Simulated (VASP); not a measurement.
# Ag in VASP: notebook, part 2 of 2

VASP 6.6.1. The steps go on from the part before.

## Step 4: Single point, PBE (strain +0.015 along x and y, +0.015 along z)

The input, INCAR:

```
SYSTEM = Ag
PREC = Accurate ; ENCUT = 520
EDIFF = 1E-6 ; ISMEAR = 0
SIGMA = 0.15 ; LREAL = .False.
LASPH = .True. ; NELM = 60
ALGO = Normal ; ISIF = 2
LWAVE = .False. ; LCHARG = .False.
GGA = PE ; NBANDS = 12
```

The input, KPOINTS:

```
regular mesh
0
Gamma
  20 20 20
  0 0 0
```

The input, POSCAR:

```
Ag
1.0
    0.0000000000      2.0737465000      2.0737465000
    2.0737465000      0.0000000000      2.0737465000
    2.0737465000      2.0737465000      0.0000000000
Ag
1
Direct
    0.0000000000      0.0000000000      0.0000000000
```

Potentials or basis: VASP PAW PBE potentials, release 64 (Ag).

On the command line:

```sh
$ cat potpaw_PBE.64/Ag/POTCAR > POTCAR
$ mpirun -np 1 vasp_std > vasp.out
```

OUTCAR:

```text
SYSTEM = Ag
   PREC = Accurate
   ENCUT = 520
   EDIFF = 1E-6
   ISMEAR = 0
   LREAL = .False.
   LASPH = .True.
   NELM = 60
   ISIF = 2
   GGA = PE

 ion  position               nearest neighbor table
   1  0.000  0.000  0.000-

  LATTYP: Found a face centered cubic cell.
 ALAT       =     4.1474930000

  Lattice vectors:

 A1 = (   0.0000000000,   2.0737465000,   2.0737465000)
 A2 = (   2.0737465000,   0.0000000000,   2.0737465000)
 A3 = (   2.0737465000,   2.0737465000,   0.0000000000)

Analysis of symmetry for initial positions (statically):
=====================================================================
 Subroutine PRICEL returns:
 Original cell was already a primitive cell.

 Routine SETGRP: Setting up the symmetry group for a
 face centered cubic supercell.

 Subroutine GETGRP returns: Found 48 space group operations
 (whereof 48 operations were pure point group operations)
 out of a pool of 48 trial point group operations.

The static configuration has the point symmetry O_h .

Analysis of symmetry for dynamics (positions and initial velocities):
[... 170 lines left out ...]
      4       3.1712      2.00000
      5       4.1253      2.00000
      6       4.1253      2.00000
      7      23.7395      0.00000
      8      27.0513      0.00000
      9      27.0513      0.00000
     10      27.0513      0.00000
     11      31.7517      0.00000
     12      32.6127      0.00000
[... 331 lines left out ...]
 k-point    24 :      -0.3500    0.0500    0.0000
  band No.  band energies     occupation
      1       1.8304      2.00000
      2       3.2230      2.00000
      3       3.2605      2.00000
      4       4.4495      2.00000
      5       4.5379      2.00000
      6       5.5914      2.00000
      7      14.3722      0.00000
      8      23.2223      0.00000
      9      24.9289      0.00000
     10      26.4448      0.00000
     11      29.9383      0.00000
     12      30.2706      0.00000

 [... further k-points ...]

------------------------ aborting loop because EDIFF is reached ----------------------------------------

  FORCE on cell =-STRESS in cart. coord.  units (eV):
  Direction    XX          YY          ZZ          XY          YZ          ZX
  --------------------------------------------------------------------------------------
  -------------------------------------------------------------------------------------
  Total       -0.0129106     -0.0129106     -0.0129106     -0.0000000     -0.0000000     -0.0000000
  in kB       -1.1597379     -1.1597379     -1.1597379     -0.0000000     -0.0000000     -0.0000000
  external PRESSURE =      -1.1597379 kB  Pullay stress =       0.0000000 kB

 VOLUME and BASIS-vectors are now :
 -----------------------------------------------------------------------------
  energy-cutoff  :      520.00
  volume of cell :       17.84
      direct lattice vectors                 reciprocal lattice vectors
     0.000000000  2.073746500  2.073746500    -0.241109509  0.241109509  0.241109509
     2.073746500  0.000000000  2.073746500     0.241109509 -0.241109509  0.241109509
     2.073746500  2.073746500  0.000000000     0.241109509  0.241109509 -0.241109509

 POSITION                                       TOTAL-FORCE (eV/Angst)
 -----------------------------------------------------------------------------------
      0.00000      0.00000      0.00000         0.000000      0.000000      0.000000
 -----------------------------------------------------------------------------------
    total drift:                               -0.000000      0.000000     -0.000000

  FREE ENERGIE OF THE ION-ELECTRON SYSTEM (eV)
  ---------------------------------------------------
  free  energy   TOTEN  =        -2.7213479553 eV

  energy  without entropy=       -2.7190376873  energy(sigma->0) =       -2.72019282
```

Wall time 26 s (1 thread of Intel Xeon Platinum 8488C (Sapphire Rapids), shared host); peak memory 0.18 GiB.

Results:

| Quantity | Value |
| --- | --- |
| Free energy | -2.7213 eV |
| Pressure | -0.1 GPa |
| Band gap on the k mesh | zero (an odd number of electrons rules out a gap without spin polarisation) |

Levels at points of the mesh, in eV from the Fermi level:
| k point | band 4 | band 5 | band 6 | band 7 | band 8 | band 9 |
| --- | --- | --- | --- | --- | --- | --- |
| (0.00, 0.00, 0.00) | -4.65 | -3.70 | -3.70 | 15.91 | 19.23 | 19.23 |
| (0.50, 0.00, 0.00) | -2.97 | -2.97 | -0.28 | 3.35 | 15.14 | 17.40 |
| (0.50, 0.50, 0.00) | -2.77 | -2.77 | 1.64 | 6.39 | 10.43 | 10.43 |

Caveat: the cell differs from its parent crystal (strain +0.015 along x and y, +0.015 along z).

## Step 5: Single point, PBE (strain +0.030 along x and y, +0.030 along z)

The input, INCAR:

```
SYSTEM = Ag
ALGO     = Normal         ! electronic algorithm
EDIFF    = 1E-6           ! SCF threshold, eV
ENCUT    = 520            ! plane-wave cutoff, eV
GGA      = PE             ! functional
ISIF     = 2              ! what is computed and relaxed
ISMEAR   = 0              ! smearing method
LASPH    = .True.         ! aspherical terms in the spheres
LCHARG   = .False.        ! write CHGCAR
LREAL    = .False.        ! projectors in reciprocal space
LWAVE    = .False.        ! write WAVECAR
NBANDS   = 12             ! bands
NELM     = 100            ! most SCF steps
PREC     = Accurate       ! precision mode
SIGMA    = 0.15           ! smearing width, eV
```

The input, KPOINTS:

```
k-points
0
Gamma
  20 20 20
  0 0 0
```

The input, POSCAR:

```
Ag
1.0
    0.0000000000      2.1043930000      2.1043930000
    2.1043930000      0.0000000000      2.1043930000
    2.1043930000      2.1043930000      0.0000000000
Ag
1
Direct
    0.0000000000      0.0000000000      0.0000000000
```

On the command line:

```sh
$ cat potpaw_PBE.64/Ag/POTCAR > POTCAR
$ mpirun -np 1 vasp_std > vasp.out
```

Run time: 26 s. Hardware: 1 thread of Intel Xeon Platinum 8488C (Sapphire Rapids), shared host; peak memory 0.17 GiB.

Results (log left out):

| Item | Value |
| --- | --- |
| Free energy | -2.7119 eV |
| Pressure | -3.6 GPa |
| Band gap on the k mesh | zero (an odd number of electrons rules out a gap without spin polarisation) |

Levels at points of the mesh, in eV from the Fermi level:
```
           k point  band 3  band 4  band 5  band 6  band 7  band 8  band 9  band 10
(0.00, 0.00, 0.00)   -4.52   -4.52   -3.63   -3.63   15.79   18.85   18.85    18.85
(0.50, 0.00, 0.00)   -4.53   -2.95   -2.95   -0.17    3.12   15.02   16.94    16.94
(0.50, 0.50, 0.00)   -2.98   -2.78   -2.78    1.68    6.07   10.21   10.21    16.12
```

Caveat: the cell differs from its parent crystal (strain +0.030 along x and y, +0.030 along z); the cell stands under tension.

## Step 6: Single point, PBE (strain -0.030 along x and y, -0.015 along z)

The input, INCAR:

```
SYSTEM = Ag
PREC     = Accurate       ! precision mode
ENCUT    = 520            ! plane-wave cutoff, eV
EDIFF    = 1E-6           ! SCF threshold, eV
ISMEAR   = 0              ! smearing method
SIGMA    = 0.15           ! smearing width, eV
LREAL    = .FALSE.        ! projectors in reciprocal space
LASPH    = .TRUE.         ! aspherical terms in the spheres
NELM     = 80             ! most SCF steps
ALGO     = Normal         ! electronic algorithm
ISIF     = 2              ! what is computed and relaxed
LWAVE    = .FALSE.        ! write WAVECAR
LCHARG   = .TRUE.         ! write CHGCAR
GGA      = PE             ! functional
LELF     = .TRUE.         ! ELF
LVHAR    = .TRUE.       
NBANDS   = 12             ! bands
```

The input, KPOINTS:

```
Automatic mesh
0
G
  20 20 20
  0 0 0
```

The input, POSCAR:

```
Ag
1.0
    0.0000000000      1.9818070000      2.0124535000
    1.9818070000      0.0000000000      2.0124535000
    1.9818070000      1.9818070000      0.0000000000
Ag
1
Direct
    0.0000000000      0.0000000000      0.0000000000
```

Potentials or basis: VASP PAW PBE potentials, release 64 (Ag).

On the command line:

```sh
$ cat potpaw_PBE.64/Ag/POTCAR > POTCAR
$ mpirun -np 1 vasp_std > vasp.out
```

OUTCAR:

```text
SYSTEM = Ag
   PREC = Accurate
   ENCUT = 520
   EDIFF = 1E-6
   ISMEAR = 0
   LREAL = .FALSE.
   LASPH = .TRUE.
   NELM = 80
   ISIF = 2
   GGA = PE

 ion  position               nearest neighbor table
   1  0.000  0.000  0.000-

  LATTYP: Found a body centered tetragonal cell.
 ALAT       =     2.8026983374
 C/A-ratio  =     1.4360828443

  Lattice vectors:

 A1 = (  -1.9818070000,   0.0000000000,   2.0124535000)
 A2 = (   1.9818070000,   0.0000000000,   2.0124535000)
 A3 = (   0.0000000000,   1.9818070000,  -2.0124535000)
[... 540 lines left out ...]

 [... further k-points ...]

------------------------ aborting loop because EDIFF is reached ----------------------------------------

  FORCE on cell =-STRESS in cart. coord.  units (eV):
  Direction    XX          YY          ZZ          XY          YZ          ZX
  --------------------------------------------------------------------------------------
  -------------------------------------------------------------------------------------
  Total        1.5486401      1.5486401      1.4636606      0.0000000      0.0000000      0.0000000
  in kB      156.9576635    156.9576635    148.3448292      0.0000000      0.0000000      0.0000000
  external PRESSURE =     154.0867187 kB  Pullay stress =       0.0000000 kB

 VOLUME and BASIS-vectors are now :
 -----------------------------------------------------------------------------
  energy-cutoff  :      520.00
  volume of cell :       15.81
      direct lattice vectors                 reciprocal lattice vectors
     0.000000000  1.981807000  2.012453500    -0.252295001  0.252295001  0.248452946
     1.981807000  0.000000000  2.012453500     0.252295001 -0.252295001  0.248452946
     1.981807000  1.981807000  0.000000000     0.252295001  0.252295001 -0.248452946

 POSITION                                       TOTAL-FORCE (eV/Angst)
 -----------------------------------------------------------------------------------
      0.00000      0.00000      0.00000        -0.000000      0.000000     -0.000000
 -----------------------------------------------------------------------------------
    total drift:                               -0.000000      0.000000     -0.000000

  FREE ENERGIE OF THE ION-ELECTRON SYSTEM (eV)
  ---------------------------------------------------
  free  energy   TOTEN  =        -2.6353745410 eV

  energy  without entropy=       -2.6329548313  energy(sigma->0) =       -2.63416469
```

stdout:

```text
POSCAR found type information on POSCAR Ag
 POSCAR found :  1 types and       1 ions
 scaLAPACK will be used
 LDA part: xc-table for (Slater+PW92), standard interpolation
 POSCAR, INCAR and KPOINTS ok, starting setup
 FFT: planning ... GRIDC
 FFT: planning ... GRID_SOFT
 FFT: planning ... GRID
 WAVECAR not read
 entering main loop
```

Wall time 66 s (1 thread of Intel Xeon Platinum 8488C (Sapphire Rapids), shared host); peak memory 0.24 GiB.

Results:

```yaml
Free_energy: -2.6354 eV
Pressure: 15.4 GPa
Band_gap_on_the_k_mesh: zero (an odd number of electrons rules out a gap without spin polarisation)
```

Stress tensor (GPa, compression positive):
```
15.70  0.00  0.00
 0.00 15.70  0.00
 0.00  0.00 14.83
```

Levels at points of the mesh, in eV from the Fermi level:
| k point | band 4 | band 5 | band 6 | band 7 | band 8 | band 9 |
| --- | --- | --- | --- | --- | --- | --- |
| (0.00, 0.00, 0.00) | -5.08 | -4.00 | -3.88 | 16.15 | 20.00 | 20.26 |
| (0.50, 0.00, 0.00) | -3.06 | -3.01 | -0.63 | 4.03 | 15.37 | 18.47 |
| (0.50, 0.50, 0.00) | -2.80 | -2.80 | 1.33 | 7.07 | 11.22 | 11.22 |
| (0.50, 0.00, 0.50) | -2.83 | -2.75 | 1.61 | 7.47 | 10.92 | 10.96 |

Caveat: the cell differs from its parent crystal (strain -0.030 along x and y, -0.015 along z); the cell stands under pressure.

## Step 7: Overview

| cell | gap on the mesh (eV) | pressure (GPa) |
| --- | --- | --- |
| a = 2.803 Å, angles 60.0°, 1 atom | none | 18.2 |
| a = 2.846 Å, angles 60.0°, 1 atom | none | 10.5 |
| a = 2.933 Å, angles 60.0°, 1 atom | none | -0.1 |
| a = 2.976 Å, angles 60.0°, 1 atom | none | -3.6 |
| a = 2.824, b = 2.824, c = 2.803 Å, angles 60.3, 60.3, 59.5°, 1 atom | none | 15.4 |

Alike in all rows: task single point; level PBE; potentials or basis VASP PAW PBE potentials, release 64 (Ag); no spin polarisation; k mesh 20 × 20 × 20; cutoff (eV) 520; smearing gaussian 0.15 eV.

Caveats: the cell stands under pressure (at least some runs); the cell stands under tension (at least some runs).

Total energies depend on the potentials used, so only differences within one code and one set of settings carry meaning.
